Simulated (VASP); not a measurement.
A run of VASP 6.6.1 is set up as follows.

The input INCAR:

```
SYSTEM = BeZn2Se3
PREC = Accurate
ENCUT = 520
EDIFF = 1E-6
ISMEAR = 0
SIGMA = 0.1
LREAL = .FALSE.
LASPH = .TRUE.
NELM = 100
ALGO = Normal
ISIF = 2
LWAVE = .FALSE.
LCHARG = .FALSE.
GGA = PE
NBANDS = 56
```

The input KPOINTS:

```
Automatic mesh
0
G
  4 4 2
  0 0 0
```

The input POSCAR:

```
BeZn2Se3
1.0
   -0.0002589180      0.0001781512     -5.5570659710
    1.9625980244     -5.8689346709      2.7783665265
   -7.8486231063      0.0004973218      0.0003918451
Be Zn Se
2 4 6
Direct
    0.9977149138     -0.0000252145      1.0000052359
    0.9978402436      0.0000098669      0.4999888102
    0.6627689117      0.3258405717      0.8314853646
    0.6626982102      0.3258204085      0.3314857694
    0.3368549983      0.6742207314      0.6685121504
    0.3369608947      0.6741515998      0.1685370628
    0.2169444295      0.0000321781      0.7500015373
    0.2169378502     -0.0000327216      0.2499840541
    0.9244171918      0.3131849500      0.5783003978
    0.9244265604      0.3132063767      0.0783312180
    0.6111929866      0.6867751445      0.9216543935
    0.6112428092      0.6868161083      0.4217140059
```

Potentials or basis: VASP PAW PBE potentials, release 64 (Be, Zn, Se).

Run with:

```console
$ cat potpaw_PBE.64/Be/POTCAR potpaw_PBE.64/Zn/POTCAR potpaw_PBE.64/Se/POTCAR > POTCAR
$ mpirun -np 1 vasp_std > vasp.out
```

Estimate the largest force.

0.012 eV/Å.

Estimate the pressure.

0.2 GPa.

Predict the band gap on the k mesh.

1.87 eV.

Forces in eV/Å, atoms in the order of the input:
```
Be   0.000 -0.001 -0.007
Be   0.000  0.000 -0.005
Zn   0.000 -0.003  0.003
Zn   0.000 -0.003  0.003
Zn   0.000  0.004  0.000
Zn   0.001  0.003  0.002
Se  -0.001  0.000  0.012
Se   0.000  0.000  0.012
Se   0.000  0.005 -0.005
Se   0.000  0.006 -0.005
Se   0.000 -0.006 -0.004
Se   0.000 -0.006 -0.005
```

Caveat: the k points lie up to 0.42 Å⁻¹ apart.

Run time: the PBE single point behind this (12 atoms in its input) took 5.6 min (wall time) on one MPI rank of Intel Xeon Platinum 8124M (Skylake/Cascade Lake). The host was shared, so the time is rough.
